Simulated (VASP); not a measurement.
## WSe2: single point with PBEsol+U

WSe2:

```
W Se
1.0
     3.29000    0.00000    0.00000
    -1.64500    2.84922    0.00000
     0.00000    0.00000   12.97000
W Se
2 4
Cartesian
  0.0000 1.8995 3.2425
  1.6450 0.9497 9.7275
  0.0000 1.8995 8.0544
  1.6450 0.9497 1.5694
  0.0000 1.8995 11.4006
  1.6450 0.9497 4.9156
```

| Quantity | Value |
| --- | --- |
| Program | VASP 6.6.1 |
| Task | single point |
| Functional | PBEsol |
| Potentials or basis | VASP PAW PBE potentials, release 64 (W_sv, Se) |
| Cutoff | 520 eV |
| k mesh | 7 × 7 × 2 |
| Occupations | gaussian, width 0.05 eV |
| Spin | collinear spin, zero start |
| Starting moments | [0.0, 0.0, 0.0, 0.0, 0.0, 0.0] μB |
| Hubbard terms | W d U = 4.0 eV, J = 0.5 eV |

```yaml
Pressure: 1.5 GPa
Largest_force: 0.225 eV/Å
Band_gap_on_the_k_mesh: 1.07 eV (least direct gap 1.95 eV)
Net_moment: 0.00 μB per cell
Valence_electrons_inside_the_program's_atomic_spheres: W 11.91; Se 3.90
```

Forces in eV/Å, atoms in the order of the input:
```
W    0.000  0.000  0.000
W    0.000  0.000  0.000
Se   0.000  0.000 -0.225
Se   0.000  0.000 -0.225
Se   0.000  0.000  0.225
Se   0.000  0.000  0.225
```

Stress tensor (GPa, compression positive):
```
0.93 0.00 0.00
0.00 0.93 0.00
0.00 0.00 2.65
```

Levels at points of the mesh, in eV from the valence-band top:
Spin up:
```
           k point  band 22  band 23  band 24  band 25  band 26  band 27  band 28  band 29  band 30  band 31
(0.00, 0.00, 0.00)    -1.47    -1.47    -1.13    -1.13     0.00     2.64     2.64     2.68     2.68     2.72
(0.00, 0.00, 0.50)    -1.50    -1.50    -1.50    -0.23    -0.23     2.64     2.64     2.64     2.64     2.84
```
Spin down:
| k point | band 23 | band 24 | band 25 | band 26 | band 27 | band 28 | band 29 | band 30 |
| --- | --- | --- | --- | --- | --- | --- | --- | --- |
| (0.00, 0.00, 0.00) | -1.47 | -1.13 | -1.13 | 0.00 | 2.64 | 2.64 | 2.68 | 2.68 |
| (0.00, 0.00, 0.50) | -1.50 | -1.50 | -0.23 | -0.23 | 2.64 | 2.64 | 2.64 | 2.64 |

Eigenvalues of the final occupation matrices:
```
    site  spin  trace               eigenvalues
site 1 d     1   1.67  0.33 0.33 0.33 0.33 0.35
site 1 d     2   1.67  0.33 0.33 0.33 0.33 0.35
site 2 d     1   1.67  0.33 0.33 0.33 0.33 0.35
site 2 d     2   1.67  0.33 0.33 0.33 0.33 0.35
```

It took 2.9 min on 1 thread of Intel Xeon 8481C, on a shared host, peak memory 0.32 GiB.

Caveat: the PAW data sets were made with another functional, which shifts forces and pressure a little; spin-orbit coupling is left out, which moves the levels of the heavy elements; this functional lacks dispersion, which binds layers or chains, so the pressure and a relaxed spacing across them are unreliable. A k mesh can miss the band edges.
